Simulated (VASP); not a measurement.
Wanted: the native input for a VASP 6.6.1 run.

- Task: single point
- Functional: PBE
- Potentials or basis: VASP PAW PBE potentials, release 64 (Al, Be, N)
- Cutoff: 520 eV
- k mesh: 1 × 1 × 1, shifted
- Occupations: fermi-dirac, width 0.01 eV
- Spin: no spin polarisation
- Dipole correction: no
- Further INCAR settings: LREAL = Auto; ALGO = Normal; EDIFF = 1e-06; NBANDS = 82

The structure of BeAl15N15 (a cell with a defect) lies in POSCAR:

```
BeAl15N15
1.0
    6.2595139100      0.0000000600      0.0000000000
   -3.1297570100      5.4208980300      0.0000000000
    0.0000000000      0.0000000000     10.0348065900
Al Be N
15 1 15
Direct
    0.3338230085      0.1678605602      0.2462581593
    0.3389609009      0.1611583496      0.7390720422
    0.1734783332      0.3288919990      0.9976790195
    0.3322945355      0.6676471242      0.2537085271
    0.1557963147      0.8474968474      0.5064032829
    0.3395767711      0.6535077694      0.7496526149
    0.1723315828      0.8303286586      0.9963625019
    0.8335756559      0.1685132140      0.2536274095
    0.6527009244      0.3443674739      0.5059860352
    0.8484747486      0.1617379527      0.7492061688
    0.6708631945      0.3291471173      0.9960569654
    0.8324016515      0.6680977820      0.2521812431
    0.6582623347      0.8420248703      0.4992377237
    0.8395120634      0.6608530413      0.7512059084
    0.6726505719      0.8301943580      1.0010504846
    0.1433356616      0.3573365484      0.4807219707
    0.1694872431      0.3319582807      0.1913574500
    0.3374459049      0.1631744362      0.9356240119
    0.2962733009      0.2047823029      0.5055285276
    0.3159405132      0.6751207938      0.4427511343
    0.1675435726      0.8332510527      0.1898827828
    0.3399397575      0.6635734448      0.9402002834
    0.1706969634      0.8169758895      0.6944678941
    0.8247933122      0.1835887606      0.4425590030
    0.6679349556      0.3327319477      0.1897592129
    0.8396122444      0.1636614348      0.9401712844
    0.6831472886      0.3296108780      0.6943652513
    0.8240333879      0.6768031662      0.4418688054
    0.6675568841      0.8334783158      0.1912224200
    0.8370066486      0.6643297715      0.9404500142
    0.6726692603      0.8278440094      0.6891599692
```

These files were run (other wordings do the same):

INCAR

```
PREC = Accurate
ENCUT = 520
EDIFF = 1E-6
ISMEAR = -1
SIGMA = 0.01
LREAL = Auto
LASPH = True
NELM = 120
ALGO = Normal
ISIF = 2
LWAVE = False
LCHARG = False
GGA = PE
NBANDS = 82
GGA_COMPAT = False
```

KPOINTS

```
Automatic mesh
0
Gamma
  1 1 1
  0.25 0.25 0.25
```

Potentials or basis: VASP PAW PBE potentials, release 64 (Al, Be, N).

The run is started by

```console
$ cat potpaw_PBE.64/Al/POTCAR potpaw_PBE.64/Be/POTCAR potpaw_PBE.64/N/POTCAR > POTCAR
$ mpirun -np 1 vasp_std > vasp.out
```

Results of the run:

The pressure is -3.5 GPa and the largest force is 3.012 eV/Å. The band gap on the k mesh is 2.53 eV.

Caveat: the k points lie up to 0.58 Å⁻¹ apart.

Wall time 5.9 min on 1 thread of Intel Xeon 8481C, with other jobs on the host, peak memory 0.47 GiB.
